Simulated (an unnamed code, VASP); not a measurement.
## Y: VASP beside the unnamed code

```
CELL_PARAMETERS angstrom
3.26452 0.00000 0.00000
0.00000 3.26452 0.00000
0.00000 0.00000 3.26452
ATOMIC_POSITIONS crystal
Y 0.00000 0.00000 0.00000
```

Alike in both runs: functional PBE; k mesh 12 × 12 × 12; occupations gaussian, width 0.1 eV; no spin polarisation.

The unnamed code relaxed the structure, and its values are those at the end. VASP's run is a single point on that final structure, the one shown.

|  | VASP | unnamed code |
| --- | --- | --- |
| version | VASP 6.6.1 | unnamed code |
| potentials or method | VASP PAW PBE potentials, release 64 (Y_sv) | scalar-relativistic, plane waves, PAW |
| plane-wave cutoff (eV) | 500 | 420 |
| valence electrons in the cell | 11 | 11 |

|  | VASP | unnamed code | unnamed code less VASP |
| --- | --- | --- | --- |
| gap on the k mesh at the Fermi level (eV) | none | none | - |
| pressure (GPa) | -0.1 | 0.0 | +0.05 |

A gap of «none» marks a metal or a gap that the smearing closes. With one functional, cell and mesh, what is left measures potentials, basis and numerics.
